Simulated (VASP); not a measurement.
# Mo (Im-3m) in VASP: a series of runs

Mo is run at these levels: r2SCAN; tasks: single point.

All numbers are computed with VASP 6.6.1; they aren't measurements. Logs are shortened: lines on timing, memory, paths and dates and some standing lists are left out, and cuts for length are marked.

## 1. The cell of the first run

The structure is cubic, space group Im-3m (No. 229). The conventional cell has a = 3.119 Å, b = 3.119 Å, c = 3.119 Å, α = 90.00°, β = 90.00°, γ = 90.00°. Within 3.6 Å of Mo (site symmetry m-3m) lie 14 Mo at 2.70 to 3.12 Å.

## 2. Single point, r2SCAN (15.17 Å³/atom)

POSCAR

```
Mo
1.0
   -1.5593234181      1.5593234181      1.5593234181
    1.5593234181     -1.5593234181      1.5593234181
    1.5593234181      1.5593234181     -1.5593234181
Mo
1
Direct
    0.0000000000      0.0000000000      0.0000000000
```

INCAR.step1

```
PREC = Accurate
ENCUT = 550
ISMEAR = 0
SIGMA = 0.1
LREAL = F
LASPH = T
NELM = 120
NBANDS = 13
GGA = PE
ALGO = Normal
EDIFF = 1E-5
LWAVE = T
LCHARG = F
GGA_COMPAT = F
```

INCAR.step2

```
PREC = Accurate
ENCUT = 550
EDIFF = 1E-6
ISMEAR = 0
SIGMA = 0.1
LREAL = F
LASPH = T
NELM = 120
ALGO = Normal
ISIF = 2
LWAVE = F
LCHARG = T
METAGGA = R2SCAN
LMIXTAU = T
LELF = T
LVHAR = T
NBANDS = 13
ISTART = 1
GGA_COMPAT = F
```

KPOINTS

```
Automatic mesh
0
Gamma
  18 18 18
```

Potentials or basis: VASP PAW PBE potentials, release 64 (Mo_sv).

Launch:

```bash
$ cat potpaw_PBE.64/Mo_sv/POTCAR > POTCAR
$ cp INCAR.step1 INCAR
$ mpirun -np 1 vasp_std > vasp.out
$ cp INCAR.step2 INCAR
$ mpirun -np 1 vasp_std > vasp.out
```

OUTCAR:

```text
PREC = Accurate
   ENCUT = 550
   EDIFF = 1E-6
   ISMEAR = 0
   LREAL = F
   LASPH = T
   NELM = 120
   ISIF = 2
   METAGGA = R2SCAN
   ISTART = 1

 ion  position               nearest neighbor table
   1  0.000  0.000  0.000-

  LATTYP: Found a body centered cubic cell.
 ALAT       =     3.1186468362

  Lattice vectors:

 A1 = (  -1.5593234181,   1.5593234181,   1.5593234181)
 A2 = (   1.5593234181,  -1.5593234181,   1.5593234181)
 A3 = (   1.5593234181,   1.5593234181,  -1.5593234181)

Analysis of symmetry for initial positions (statically):
=====================================================================
 Subroutine PRICEL returns:
 Original cell was already a primitive cell.

 Routine SETGRP: Setting up the symmetry group for a
 body centered cubic supercell.

 Subroutine GETGRP returns: Found 48 space group operations
 (whereof 48 operations were pure point group operations)
 out of a pool of 48 trial point group operations.

The static configuration has the point symmetry O_h .

Analysis of symmetry for dynamics (positions and initial velocities):
=====================================================================
 Subroutine PRICEL returns:
 Original cell was already a primitive cell.

 Routine SETGRP: Setting up the symmetry group for a
 body centered cubic supercell.

 Subroutine GETGRP returns: Found 48 space group operations
 (whereof 48 operations were pure point group operations)
 out of a pool of 48 trial point group operations.

The dynamic configuration has the point symmetry O_h .

 Subroutine INISYM returns: Found 48 space group operations
 (whereof 48 operations are pure point group operations),
 and found     1 'primitive' translations

----------------------------------------------------------------------------------------

                                     Primitive cell

  volume of cell :      15.1659

  direct lattice vectors                    reciprocal lattice vectors
    -1.559323418  1.559323418  1.559323418     0.000000000  0.320651889  0.320651889
     1.559323418 -1.559323418  1.559323418     0.320651889  0.000000000  0.320651889
     1.559323418  1.559323418 -1.559323418     0.320651889  0.320651889  0.000000000

  length of vectors
     2.700827386  2.700827386  2.700827386     0.453470251  0.453470251  0.453470251

  position of ions in fractional coordinates (direct lattice)
[... 76 lines left out ...]
   NELM   =    120;   NELMIN=  2; NELMDL=  0     # of ELM steps
   EDIFF  = 0.1E-05   stopping-criterion for ELM
   LREAL  =      F    real-space projection
[... 7 lines left out ...]
   TEBEG  =    0.0;   TEEND  =   0.0 temperature during run
   PSTRESS=    0.0 pullay stress
   NELECT =      14.0000    total number of electrons
   NUPDOWN=      -1.0000    fix difference up-down
   EMIN   =  10.00;   EMAX   =-10.00  energy-range for DOS
   EFERMI =   0.00;   METHOD = LEGACY
   ISMEAR =     0;   SIGMA  =   0.10  broadening in eV -4-tet -1-fermi 0-gaus
   EFERMI_NEDOS =   21; number of points for ismear=-14 and -15
   IALGO  =     38    algorithm
   IMIX   =      4    mixing-type and parameters
     AMIX     =   0.40;   BMIX     =  1.00
     AMIX_MAG =   1.60;   BMIX_MAG =  1.00
  volume/ion in A,a.u.               =      15.17       102.34
  Fermi-wavevector in a.u.,A,eV,Ry     =   1.594023  3.012267 34.571180  2.540910
  Thomas-Fermi vector in A             =   2.692162
   LORBIT       =      0    0 simple, 1 ext, 2 COOP (PROOUT), +10 PAW based schemes
   METAGGA = R2SCAN    functional components
   LHFCALC =     F    Hartree Fock is set to
   AEXX    =    0.0000 exact exchange contribution
   IVDW    =     0    specifies the selected vdW correction
   LEPSILON=     F    determine dielectric tensor
   LRPA    =     F    only Hartree local field effects (RPA)
 non-spin polarized calculation
 Gauss-broadening in eV      SIGMA  =   0.10
  energy-cutoff  :      550.00
  volume of cell :       15.17
 maximum number of plane-waves:       466
 NGX is ok and might be reduce to    24

 number of electron      14.0000000 magnetization

 Free energy of the ion-electron system (eV)
  ---------------------------------------------------
  ext. energy  EPLUGINS =         0.00000000
  ---------------------------------------------------
  free energy    TOTEN  =       -26.06059679 eV

  energy without entropy =      -26.05814725  energy(sigma->0) =      -26.05937202

 E-fermi :  13.0671     XC(G=0): -14.8301

 val. band max:       13.0504987664   @ k =  -0.3889   0.4444   0.2778
 cond. band min:      13.0710040983   @ k =   0.3889   0.1111   0.0000
 fundamental gap:      0.0205053319
 Fermi energy:        13.0671195878

 k-point     1 :       0.0000    0.0000    0.0000
  band No.  band energies     occupation
      1     -50.1864      2.00000
      2     -22.5799      2.00000
      3     -22.5799      2.00000
      4     -22.5799      2.00000
      5       5.2888      2.00000
      6      11.5623      2.00000
      7      11.5623      2.00000
      8      11.5623      2.00000
      9      15.0086      0.00000
     10      15.0086      0.00000
     11      28.5818      0.00000
     12      28.5818      0.00000
     13      28.5818      0.00000
[... 354 lines left out ...]
  band No.  band energies     occupation
      1     -49.8559      2.00000
      2     -24.1316      2.00000
      3     -23.1482      2.00000
      4     -22.6666      2.00000
      5       7.7090      2.00000
      6       9.4838      2.00000
      7      13.0710      0.95619
      8      14.8502      0.00000
      9      16.1058      0.00000
     10      18.8865      0.00000
     11      25.7900      0.00000
     12      26.5816      0.00000
     13      31.3647      0.00000

 [... further k-points ...]

------------------------ aborting loop because EDIFF is reached ----------------------------------------

  FORCE on cell =-STRESS in cart. coord.  units (eV):
  Direction    XX          YY          ZZ          XY          YZ          ZX
  --------------------------------------------------------------------------------------
  -------------------------------------------------------------------------------------
  Total        0.9498713      0.9498713      0.9498713      0.0000000      0.0000000     -0.0000000
  in kB      100.3475445    100.3475445    100.3475445      0.0000000      0.0000000     -0.0000000
  external PRESSURE =     100.3475445 kB  Pullay stress =       0.0000000 kB

 VOLUME and BASIS-vectors are now :
 -----------------------------------------------------------------------------
  energy-cutoff  :      550.00
  volume of cell :       15.17
      direct lattice vectors                 reciprocal lattice vectors
    -1.559323418  1.559323418  1.559323418     0.000000000  0.320651889  0.320651889
     1.559323418 -1.559323418  1.559323418     0.320651889  0.000000000  0.320651889
     1.559323418  1.559323418 -1.559323418     0.320651889  0.320651889  0.000000000

 POSITION                                       TOTAL-FORCE (eV/Angst)
 -----------------------------------------------------------------------------------
      0.00000      0.00000      0.00000         0.000000      0.000000      0.000000
 -----------------------------------------------------------------------------------
    total drift:                                0.000000      0.000000      0.000000

  FREE ENERGIE OF THE ION-ELECTRON SYSTEM (eV)
  ---------------------------------------------------
  free  energy   TOTEN  =       -26.0605967858 eV

  energy  without entropy=      -26.0581472542  energy(sigma->0) =      -26.05937202
```

OUTCAR.step1:

```text
PREC = Accurate
   ENCUT = 550
   ISMEAR = 0
   LREAL = F
   LASPH = T
[... 600 lines left out ...]

 POSITION                                       TOTAL-FORCE (eV/Angst)
 -----------------------------------------------------------------------------------
      0.00000      0.00000      0.00000         0.000000      0.000000     -0.000000
 -----------------------------------------------------------------------------------
    total drift:                                0.000000      0.000000      0.000000

  FREE ENERGIE OF THE ION-ELECTRON SYSTEM (eV)
  ---------------------------------------------------
  free  energy   TOTEN  =       -10.9113936545 eV

  energy  without entropy=      -10.9092016975  energy(sigma->0) =      -10.91029768
```

OSZICAR.step1:

```text
N       E                     dE             d eps       ncg     rms          rms(c)
DAV:   1     0.963357108966E+02    0.96336E+02   -0.82825E+03  5102   0.116E+03
DAV:   2    -0.103490166571E+02   -0.10668E+03   -0.10269E+03  5785   0.320E+02
DAV:   3    -0.115358137819E+02   -0.11868E+01   -0.11841E+01  5720   0.339E+01
DAV:   4    -0.115385548718E+02   -0.27411E-02   -0.27410E-02  5680   0.196E+00
DAV:   5    -0.115385725491E+02   -0.17677E-04   -0.17679E-04  5720   0.140E-01    0.158E+01
DAV:   6    -0.109946047202E+02    0.54397E+00   -0.66263E-01  5235   0.101E+01    0.459E+00
DAV:   7    -0.109150617545E+02    0.79543E-01   -0.14412E-01  5630   0.451E+00    0.880E-01
DAV:   8    -0.109113201127E+02    0.37416E-02   -0.38631E-03  5250   0.797E-01    0.182E-01
DAV:   9    -0.109113849153E+02   -0.64803E-04   -0.80725E-05  5945   0.110E-01    0.857E-02
DAV:  10    -0.109113936545E+02   -0.87392E-05   -0.12222E-05  3834   0.428E-02
   1 F= -.10911394E+02 E0= -.10910298E+02  d E =-.219196E-02
```

It took 1.8 min on 1 thread of Intel Xeon (Emerald Rapids), shared host; peak memory 0.17 GiB.

Results:

```
Free energy            : -26.0606 eV
Pressure               : 10.0 GPa
Band gap on the k mesh : zero (bands 7 and 8 overlap by 5.80 eV)
```

Levels at points of the mesh, in eV from the Fermi level:
```csv
k point,band 4,band 5,band 6,band 7,band 8,band 9,band 10,band 11
"(0.00, 0.00, 0.00)",-35.65,-7.78,-1.50,-1.50,-1.50,1.94,1.94,15.51
"(0.50, 0.00, 0.00)",-35.66,-5.81,-3.76,1.69,1.94,2.67,5.13,12.55
"(0.50, 0.50, 0.50)",-36.78,-5.92,-5.92,4.30,4.30,4.30,9.71,9.71
```

Caveat: the cell stands under pressure; the PAW data sets were made with another functional, which shifts forces and pressure a little.

## 3. Single point, r2SCAN (16.10 Å³/atom)

This run uses another cell than the first one, of 16.10 Å³/atom.

POSCAR

```
Mo
1.0
   -1.5908333908      1.5908333908      1.5908333908
    1.5908333908     -1.5908333908      1.5908333908
    1.5908333908      1.5908333908     -1.5908333908
Mo
1
Direct
    0.0000000000      0.0000000000      0.0000000000
```

INCAR.step1

```
SYSTEM = Mo
PREC     = Accurate       ! precision mode
ENCUT    = 550            ! plane-wave cutoff, eV
ISMEAR   = 0              ! smearing method
SIGMA    = 0.1            ! smearing width, eV
LREAL    = .FALSE.        ! projectors in reciprocal space
LASPH    = .TRUE.         ! aspherical terms in the spheres
NELM     = 120            ! most SCF steps
NBANDS   = 13             ! bands
GGA      = PE             ! functional
ALGO     = Normal         ! electronic algorithm
EDIFF    = 1E-5           ! SCF threshold, eV
LWAVE    = .TRUE.         ! write WAVECAR
LCHARG   = .FALSE.        ! write CHGCAR
GGA_COMPAT= .FALSE.
```

INCAR.step2

```
SYSTEM = Mo
PREC     = Accurate       ! precision mode
ENCUT    = 550            ! plane-wave cutoff, eV
EDIFF    = 1E-6           ! SCF threshold, eV
ISMEAR   = 0              ! smearing method
SIGMA    = 0.1            ! smearing width, eV
LREAL    = .FALSE.        ! projectors in reciprocal space
LASPH    = .TRUE.         ! aspherical terms in the spheres
NELM     = 120            ! most SCF steps
ALGO     = Normal         ! electronic algorithm
ISIF     = 2              ! what is computed and relaxed
LWAVE    = .FALSE.        ! write WAVECAR
LCHARG   = .FALSE.        ! write CHGCAR
METAGGA  = R2SCAN         ! meta-GGA
LMIXTAU  = .TRUE.       
NBANDS   = 13             ! bands
ISTART   = 1            
GGA_COMPAT= .FALSE.
```

KPOINTS

```
regular mesh
0
G
  18 18 18
  0 0 0
```

Potentials or basis: VASP PAW PBE potentials, release 64 (Mo_sv).

Launch:

```bash
$ cat potpaw_PBE.64/Mo_sv/POTCAR > POTCAR
$ cp INCAR.step1 INCAR
$ mpirun -np 1 vasp_std > vasp.out
$ cp INCAR.step2 INCAR
$ mpirun -np 1 vasp_std > vasp.out
```

It took 2.1 min on 1 thread of Intel Xeon (Emerald Rapids), shared host; peak memory 0.17 GiB.

Results (log left out):

| Property | Result |
| --- | --- |
| Free energy | -26.0686 eV |
| Pressure | -6.6 GPa |
| Band gap on the k mesh | zero (bands 7 and 8 overlap by 5.34 eV) |

Levels at points of the mesh, in eV from the Fermi level:
```csv
k point,band 4,band 5,band 6,band 7,band 8,band 9,band 10,band 11
"(0.00, 0.00, 0.00)",-35.77,-7.57,-1.37,-1.37,-1.37,1.86,1.86,15.45
"(0.50, 0.00, 0.00)",-35.78,-5.42,-3.45,1.46,1.82,2.49,4.71,11.77
"(0.50, 0.50, 0.50)",-36.72,-5.41,-5.41,3.96,3.96,3.96,9.23,9.23
```

Caveat: the cell stands under tension; the PAW data sets were made with another functional, which shifts forces and pressure a little.

## 4. Single point, r2SCAN (14.23 Å³/atom)

This run uses another cell than the first one, of 14.23 Å³/atom.

POSCAR

```
Mo
1.0
   -1.5264857481      1.5264857481      1.5264857481
    1.5264857481     -1.5264857481      1.5264857481
    1.5264857481      1.5264857481     -1.5264857481
Mo
1
Direct
    0.0000000000      0.0000000000      0.0000000000
```

INCAR.step1

```
PREC = Accurate ; ENCUT = 550
ISMEAR = 0 ; SIGMA = 0.1
LREAL = F ; LASPH = T
NELM = 120 ; NBANDS = 13
GGA = PE ; ALGO = Normal
EDIFF = 1E-5 ; LWAVE = T
LCHARG = F ; GGA_COMPAT = F
```

INCAR.step2

```
PREC = Accurate ; ENCUT = 550
EDIFF = 1E-6 ; ISMEAR = 0
SIGMA = 0.1 ; LREAL = F
LASPH = T ; NELM = 120
ALGO = Normal ; ISIF = 2
LWAVE = F ; LCHARG = T
METAGGA = R2SCAN ; LMIXTAU = T
LELF = T ; LVHAR = T
NBANDS = 13 ; ISTART = 1
GGA_COMPAT = F
```

KPOINTS

```
regular mesh
0
Gamma
  18 18 18
```

Launch:

```bash
$ cat potpaw_PBE.64/Mo_sv/POTCAR > POTCAR
$ cp INCAR.step1 INCAR
$ mpirun -np 1 vasp_std > vasp.out
$ cp INCAR.step2 INCAR
$ mpirun -np 1 vasp_std > vasp.out
```

Run time: 63 s. Hardware: 1 thread of Intel Xeon 8481C, shared host; peak memory 0.16 GiB.

The run converged. Its results:

- Free energy: -25.9382 eV
- Pressure: 32.9 GPa
- Band gap on the k mesh: zero (bands 7 and 8 overlap by 6.34 eV)

Levels at points of the mesh, in eV from the Fermi level:
```tsv
k point	band 5	band 6	band 7	band 8	band 9	band 10
(0.00, 0.00, 0.00)	-7.97	-1.66	-1.66	-1.66	2.03	2.03
(0.50, 0.00, 0.00)	-6.25	-4.12	1.99	2.08	2.86	5.61
(0.50, 0.50, 0.50)	-6.51	-6.51	4.68	4.68	4.68	10.26
```

Caveat: the cell stands under pressure; the PAW data sets were made with another functional, which shifts forces and pressure a little.

## 5. The runs side by side

| cell | gap on the mesh (eV) | pressure (GPa) |
| --- | --- | --- |
| a = 2.701 Å, angles 109.5°, 1 atom | none | 10.0 |
| a = 2.755 Å, angles 109.5°, 1 atom | none | -6.6 |
| a = 2.644 Å, angles 109.5°, 1 atom | none | 32.9 |

Alike in all rows: task single point; level r2SCAN; potentials or basis VASP PAW PBE potentials, release 64 (Mo_sv); no spin polarisation; k mesh 18 × 18 × 18; cutoff (eV) 550; smearing gaussian 0.1 eV.

Caveats: the PAW data sets were made with another functional, which shifts forces and pressure a little; the cell stands under pressure (at least some runs); the cell stands under tension (at least some runs).

Total energies depend on the potentials used, so only differences within one code and one set of settings carry meaning.

The gap in the log of VASP goes by the Fermi energy; the results here count the filled bands.